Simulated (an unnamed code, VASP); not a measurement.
FeO: VASP beside the unnamed code

File INCAR:

```
SYSTEM = FeO
PREC = Accurate ; ENCUT = 520
EDIFF = 1E-7 ; ISMEAR = -1
SIGMA = 0.05 ; LREAL = .FALSE.
LASPH = .TRUE. ; NELM = 150
ALGO = Normal ; ISIF = 2
LWAVE = .FALSE. ; LCHARG = .TRUE.
ISPIN = 2 ; MAGMOM = 3 3 0 0
LORBIT = 11 ; LMAXMIX = 4
GGA = PS ; LELF = .TRUE.
LVHAR = .TRUE. ; NBANDS = 26
```

KPOINTS

```
regular mesh
0
G
  10 10 5
  0 0 0
```

Contents of POSCAR:

```
FeO
1.0
    2.6823620000     -1.5244300000      0.0000000000
    2.6823620000      1.5244300000      0.0000000000
   -0.2343110000      0.0000000000      5.2694490000
Fe O
2 2
Direct
    0.0000000000      0.0000000000      0.5000000000
    0.0000000000      0.0000000000      0.0000000000
    0.3354670000      0.3354670000      0.7442990000
    0.6645330000      0.6645330000      0.2557010000
```

Contents of input.yaml:

```yaml
crystal:
  lattice:
    - [2.682362, -1.52443, 0.0]
    - [2.682362, 1.52443, 0.0]
    - [-0.234311, 0.0, 5.269449]
  atoms:
    - { symbol: Fe, position: [0.0, 0.0, 0.5], spin: 3.0 }
    - { symbol: Fe, position: [0.0, 0.0, 0.0], spin: 3.0 }
    - { symbol: O, position: [0.335467, 0.335467, 0.744299] }
    - { symbol: O, position: [0.664533, 0.664533, 0.255701] }
kpoints:
  mp_grid: { grid: [10, 10, 5] }
scf:
  occupations: { method: fermi_dirac, width: 0.05 }
hamiltonian:
  xc: pbesol
  pseudopotentials: { kind: all_electron, lapw: { basis_error: 0.001 } }
magnetization:
  spin_polarized: true
output:
  forces: true
  stress: true
  eigenvalues: true
  populations: true
```

Alike in both runs: task single point; functional PBEsol; k mesh 10 × 10 × 5; occupations fermi-dirac, width 0.05 eV; collinear spin.

```csv
,VASP,unnamed code
version,VASP 6.6.1,unnamed code
potentials or method,"VASP PAW PBE potentials, release 64 (Fe, O), cutoff 520 eV","all-electron LAPW, scalar-relativistic"
```

|  | VASP | unnamed code | unnamed code less VASP |
| --- | --- | --- | --- |
| gap on the k mesh at the Fermi level (eV) | none | none | - |
| pressure (GPa) | -17.1 | -20.8 | -3.66 |
| traceless stress, the component that is largest in VASP (GPa) | 2.55 | 5.30 | +2.755 |
| rms of the force components (eV/Å) | 0.073 | 0.075 | +0.0015 |
| net moment per atom (μB) | 2.00 | 0.01 | -1.987 |
| size of the moment on the site where the two differ most (μB) | 0.32 | 0.01 | -0.309 |

The net moments are unlike, so the other rows may belong to different states. VASP's potentials were made for PBE, not for PBEsol. Site moments also hang on the region over which each program counts them. Atom by atom the forces differ by 0.003 eV/Å (rms over components). A gap of «none» marks a metal or a gap that the smearing closes. The unnamed code ran all-electron here, and VASP with PAW potentials.

Run times:

|  | VASP | unnamed code |
| --- | --- | --- |
| wall time | not given | 86 s |
| run on | 1 core | 4 threads |
| processor | Intel Xeon 8259CL | Arm Neoverse V1 |
| launch command | `mpirun -np 1 vasp_std > vasp.out` | `dft run input.yaml --threads 4 --pin off --max-ram 12288MiB --backend cpu --events-out ev --progress --plain --runs-dir out` |

Each time is that of a single run on a shared host, so it is rough. A time includes anything else that the run computed. The unnamed code was a development build.
